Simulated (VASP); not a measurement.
**Y: single point with PBE**

Crystal: Y.

```
Y
1.0
     0.00000    3.61669    3.61669
     3.61669    0.00000    3.61669
     3.61669    3.61669    0.00000
Y
2
Direct
  0.12500 0.12500 0.12500
  0.87500 0.87500 0.87500
```

This isn't the form of Y at room conditions, which is hcp.

```json
{
  "Program": "VASP 6.6.1",
  "Task": "single point",
  "Functional": "PBE",
  "Potentials or basis": "VASP PAW PBE potentials, release 64 (Y_sv)",
  "Cutoff": "520 eV",
  "k mesh": "9 × 9 × 9",
  "Occupations": "fermi-dirac, width 0.05 eV",
  "Spin": "collinear spin",
  "Starting moments": "[1.0, 1.0] μB",
  "Dipole correction": "no",
  "Further INCAR settings": "ALGO = Normal; EDIFF = 1e-06; NBANDS = 22"
}
```

The pressure is -0.5 GPa, the band gap on the k mesh is zero (filled and empty bands overlap) and the net moment is 0.00 μB per cell. The valence electrons inside the program's atomic spheres are Y 9.40.

Levels at points of the mesh, in eV from the Fermi level:
Spin up:
```csv
k point,band 8,band 9,band 10,band 11,band 12,band 13,band 14,band 15
"(0.00, 0.00, 0.00)",-23.07,-3.57,0.04,0.04,0.39,0.39,0.39,1.85
```
Spin down:
```
           k point  band 7  band 8  band 9  band 10  band 11  band 12  band 13  band 14  band 15  band 16
(0.00, 0.00, 0.00)  -23.07  -23.07   -3.57     0.04     0.04     0.39     0.39     0.39     1.85     1.85
```

Wall time 4.2 min on 1 thread of Intel(R) Xeon(R) Platinum 8488C (Sapphire Rapids), on a shared host, peak memory 0.36 GiB.
